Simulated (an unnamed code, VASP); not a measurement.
Sc4S3: VASP beside the unnamed code

```
Sc S
1.0
    -1.81127    3.13720    0.00000
    -3.62253    0.00000    0.00000
    -1.81127    1.04573   11.75824
Sc S
4 3
Direct
  0.87022 0.87022 0.38935
  0.28807 0.28807 0.13579
  0.12978 0.12978 0.61065
  0.71193 0.71193 0.86421
  0.57928 0.57928 0.26215
  0.00000 0.00000 0.00000
  0.42072 0.42072 0.73785
```

Alike in both runs: task single point; functional PBE; k mesh 8 × 8 × 8; occupations gaussian, width 0.2 eV; no spin polarisation.

|  | VASP | unnamed code |
| --- | --- | --- |
| version | VASP 6.6.1 | unnamed code |
| potentials or method | VASP PAW PBE potentials, release 64 (Sc_sv, S) | scalar-relativistic, plane waves, PAW |
| plane-wave cutoff (eV) | 520 | 420 |
| valence electrons in the cell | 62 | 62 |

```tsv
	VASP	unnamed code	unnamed code less VASP
gap on the k mesh at the Fermi level (eV)	none	none	-
pressure (GPa)	0.3	0.1	-0.21
rms of the force components (eV/Å)	0.011	0.007	-0.0037
```

Atom by atom the forces differ by 0.009 eV/Å (rms over components). A gap of «none» marks a metal or a gap that the smearing closes.

How long it took:

|  | VASP | unnamed code |
| --- | --- | --- |
| wall time | not given | 12 s |
| run on | 1 core | 1 thread |
| processor | Intel Xeon Platinum 8259CL (Skylake/Cascade Lake) | Intel Xeon 6975P-C (Granite Rapids) |
| launch command | `mpirun -np 1 vasp_std > vasp.out` | `dft run input.yaml --threads 1 --pin off --max-ram 2560MiB --backend cpu --events-out ev --progress --plain --runs-dir out` |

Each run was timed once on a host shared with other jobs, which can slow it. A time includes anything else that the run computed. The unnamed code was a development build.
